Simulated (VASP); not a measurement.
Wanted: the native input for a VASP 6.6.1 run.

* Task: relaxation of cell and atoms
* Functional: PBE
* Potentials or basis: VASP PAW PBE potentials, release 64 (Zr_sv, Nb_sv, Se)
* Cutoff: 600 eV
* k mesh: 3 × 3 × 2
* Occupations: gaussian, width 0.1 eV
* Spin: collinear spin
* Starting moments: [0.45, 2.66, -0.06, -0.06, -0.06] μB
* Dipole correction: no
* Further INCAR settings: ALGO = Normal; EDIFF = 1e-06; IBRION = 2; EDIFFG = -0.04; NSW = 90; ISIF = 3

The structure of ZrNbSe3 lies in POSCAR:

```
ZrNbSe3
1.0
    6.1471030800      0.0000000000      0.0000000000
   -3.0735515400      5.3235474200      0.0000000000
    0.0000000000      0.0000000000      7.5096528400
Zr Nb Se
1 1 3
Direct
    0.0000000000      0.0000000000      0.0000000000
    0.0000000000      0.0000000000      0.5000000000
    0.5000000000      0.0000000000      0.0000000000
    0.0000000000      0.5000000000      0.0000000000
    0.5000000000      0.5000000000      0.0000000000
```

The cell was generated, and may not be a known phase.

The input as run:

INCAR

```
SYSTEM = ZrNbSe3
PREC = Accurate
ENCUT = 600
EDIFF = 1E-6
ISMEAR = 0
SIGMA = 0.1
LREAL = .FALSE.
LASPH = .TRUE.
NELM = 150
ALGO = Normal
ISIF = 3
LWAVE = .FALSE.
LCHARG = .FALSE.
ISPIN = 2
MAGMOM = 0.45 2.66 -0.06 -0.06 -0.06
LORBIT = 11
LMAXMIX = 4
GGA = PE
IBRION = 2
NSW = 90
EDIFFG = -0.04
```

KPOINTS

```
Automatic mesh
0
G
  3 3 2
  0 0 0
```

Potentials or basis: VASP PAW PBE potentials, release 64 (Zr_sv, Nb_sv, Se).

Launch:

```sh
$ cat potpaw_PBE.64/Zr_sv/POTCAR potpaw_PBE.64/Nb_sv/POTCAR potpaw_PBE.64/Se/POTCAR > POTCAR
$ mpirun -np 1 vasp_std > vasp.out
```

It gave:

- Relaxed volume: 31.85 Å³/atom
- Relaxed cell: a = 5.705 Å, b = 5.705 Å, c = 5.650 Å, α = 90.00°, β = 90.00°, γ = 120.00°
- Space group after relaxing (to 0.1 Å): P6/mmm (No. 191)
- Energy gained by relaxing: 450.5 meV/atom
- Ionic steps: 9
- Pressure after relaxing: 0.1 GPa
- Net moment: 4.24 μB per cell
- Site moments: Zr +0.43; Nb +2.47; Se -0.04 μB
- Valence electrons inside the program's atomic spheres: Zr 9.76; Nb 10.73; Se 3.75

Caveat: the k points lie up to 0.56 Å⁻¹ apart in the final cell; the volume moved by over 15 % at a fixed basis, so the end points are rough.

It took 19 min on 1 thread of Intel(R) Xeon(R) 6975P-C (Granite Rapids), on a shared host, peak memory 0.58 GiB.
